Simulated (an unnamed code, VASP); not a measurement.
Ge: VASP beside the unnamed code

The input INCAR:

```
SYSTEM = Ge
ALGO     = Normal         ! electronic algorithm
EDIFF    = 1E-6           ! SCF threshold, eV
EDIFFG   = -0.01          ! ionic threshold
ENCUT    = 600            ! plane-wave cutoff, eV
GGA      = PE             ! functional
IBRION   = 2              ! ionic algorithm
ISIF     = 3              ! what is computed and relaxed
ISMEAR   = 0              ! smearing method
LASPH    = .True.         ! aspherical terms in the spheres
LCHARG   = .False.        ! write CHGCAR
LREAL    = .False.        ! projectors in reciprocal space
LWAVE    = .False.        ! write WAVECAR
NELM     = 100            ! most SCF steps
NSW      = 100            ! ionic steps
PREC     = Accurate       ! precision mode
SIGMA    = 0.1            ! smearing width, eV
```

Contents of KPOINTS:

```
k-points
0
Gamma
  20 20 20
  0 0 0
```

POSCAR

```
Ge
1.0
    2.7083171151      0.0000000000      0.0000000000
    0.0000000000      2.7083171151      0.0000000000
    0.0000000000      0.0000000000      2.7083171151
Ge
1
Direct
    0.0000000000      0.0000000000      0.0000000000
```

Input for the unnamed code:

```yaml
crystal:
  lattice:
    - [2.7083171151, 0.0, 0.0]
    - [0.0, 2.7083171151, 0.0]
    - [0.0, 0.0, 2.7083171151]
  atoms:
    - { symbol: Ge, position: [0.0, 0.0, 0.0] }
basis:
  ecutwfc: 420
kpoints:
  mp_grid: { grid: [20, 20, 20] }
hamiltonian:
  xc: pbe
scf:
  occupations: { method: gaussian, width: 0.1 }
output:
  forces: true
  stress: true
  eigenvalues: true
relax:
  adjacent_minimum: "off"
  f_tol: 0.01
  max_steps: 80
  cell: { stress_tol: 0.05 }
```

Alike in both runs: task relaxation of cell and atoms; functional PBE; k mesh 20 × 20 × 20; occupations gaussian, width 0.1 eV; no spin polarisation.

```csv
,VASP,unnamed code
version,VASP 6.6.1,unnamed code
potentials or method,"VASP PAW PBE potentials, release 64 (Ge_d)","scalar-relativistic, plane waves, PAW"
plane-wave cutoff (eV),600,420
valence electrons in the cell,14,14
```

```csv
,VASP,unnamed code,unnamed code less VASP
"gap on the k mesh at the Fermi level, each at its own relaxed structure (eV)",none,none,-
relaxed volume (Å³/atom),19.93,19.93,-0.002
relaxed length of the cell vector where the two differ most in proportion (Å),2.711,2.711,-0.0001
```

A gap of «none» marks a metal or a gap that the smearing closes.

Run times:

|  | VASP | unnamed code |
| --- | --- | --- |
| wall time | not given | 25 s |
| run on | 1 core | 1 thread |
| processor | Intel Xeon 6975P-C (Granite Rapids) | AMD EPYC (Zen 3) |
| launch command | `mpirun -np 1 vasp_std > vasp.out` | `dft run input.yaml --threads 1 --pin off --max-ram 2560MiB --backend cpu --events-out ev --progress --plain --runs-dir out` |

Each time is that of a single run on a shared host, so it is rough. The unnamed code's time covers its whole relaxation, of 3 steps. The unnamed code was a development build.
